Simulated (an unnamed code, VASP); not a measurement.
## One calculation of ZnS, two programs

Contents of POSCAR:

```
ZnS
1.0
    3.8227020304      0.0000000000      0.0000000000
   -1.9113510152      3.3105570694      0.0000000000
    0.0000000000      0.0000000000     12.5200000000
Zn S
4 4
Direct
    0.0000000000      0.0000000000      0.0000000000
    0.0000000000      0.0000000000      0.5000000000
    0.3333333333      0.6666666667      0.2410143770
    0.6666666667      0.3333333333      0.7500000000
    0.0000000000      0.0000000000      0.1875000000
    0.0000000000      0.0000000000      0.6875000000
    0.3333333333      0.6666666667      0.4375000000
    0.6666666667      0.3333333333      0.9375000000
```

Contents of INCAR.step1:

```
SYSTEM = ZnS
PREC = Accurate
ENCUT = 520
ISMEAR = 0
SIGMA = 0.05
LREAL = .False.
LASPH = .True.
NELM = 80
NBANDS = 46
GGA = PE
ALGO = Normal
EDIFF = 1E-4
LWAVE = .True.
LCHARG = .False.
```

File INCAR.step2:

```
SYSTEM = ZnS
PREC = Accurate
ENCUT = 520
EDIFF = 1E-6
ISMEAR = 0
SIGMA = 0.05
LREAL = .False.
LASPH = .True.
NELM = 80
ALGO = Normal
ISIF = 2
LWAVE = .False.
LCHARG = .False.
METAGGA = R2SCAN
LMIXTAU = .True.
NBANDS = 46
ISTART = 1
```

KPOINTS

```
regular mesh
0
Gamma
  6 6 2
  0 0 0
```

Input for the unnamed code:

```yaml
crystal:
  lattice:
    - [3.8227020304, 0.0, 0.0]
    - [-1.9113510152, 3.3105570694, 0.0]
    - [0.0, 0.0, 12.52]
  atoms:
    - { symbol: Zn, position: [0.0, 0.0, 0.0] }
    - { symbol: Zn, position: [0.0, 0.0, 0.5] }
    - { symbol: Zn, position: [0.3333333333, 0.6666666667, 0.241014377] }
    - { symbol: Zn, position: [0.6666666667, 0.3333333333, 0.75] }
    - { symbol: S, position: [0.0, 0.0, 0.1875] }
    - { symbol: S, position: [0.0, 0.0, 0.6875] }
    - { symbol: S, position: [0.3333333333, 0.6666666667, 0.4375] }
    - { symbol: S, position: [0.6666666667, 0.3333333333, 0.9375] }
basis:
  ecutwfc: 500
kpoints:
  mp_grid: { grid: [6, 6, 2] }
hamiltonian:
  xc: r2scan
scf:
  occupations: { method: gaussian, width: 0.05 }
output:
  forces: true
  stress: true
  eigenvalues: true
```

Alike in both runs: task single point; functional r2SCAN; k mesh 6 × 6 × 2; occupations gaussian, width 0.05 eV; no spin polarisation.

|  | VASP | unnamed code |
| --- | --- | --- |
| version | VASP 6.6.1 | unnamed code |
| potentials or method | VASP PAW PBE potentials, release 64 (Zn, S) | scalar-relativistic, plane waves, PAW |
| plane-wave cutoff (eV) | 520 | 500 |
| valence electrons in the cell | 72 | 72 |

|  | VASP | unnamed code | unnamed code less VASP |
| --- | --- | --- | --- |
| gap on the k mesh at the Fermi level (eV) | 2.62 | 2.61 | -0.007 |
| least direct gap on the mesh (eV) | 2.62 | 2.61 | -0.007 |
| pressure (GPa) | -0.8 | -0.8 | -0.04 |
| traceless stress, the component that is largest in VASP (GPa) | -0.67 | -0.67 | -0.001 |
| rms of the force components (eV/Å) | 0.198 | 0.194 | -0.0034 |

VASP's potentials were made for PBE, not for r2SCAN. Atom by atom the forces differ by 0.008 eV/Å (rms over components). With one functional, cell and mesh, what is left measures potentials, basis and numerics.

Run times:

- unnamed code: 9.9 s of wall time on 2 threads of an Arm Neoverse V2, started by `dft run input.yaml --threads 2 --pin off --max-ram 5120MiB --backend cpu --events-out ev --progress --plain --runs-dir out`.

Each time is that of a single run on a host shared with other jobs, which can slow it. A run may also have computed things that aren't shown. The unnamed code was a development build.
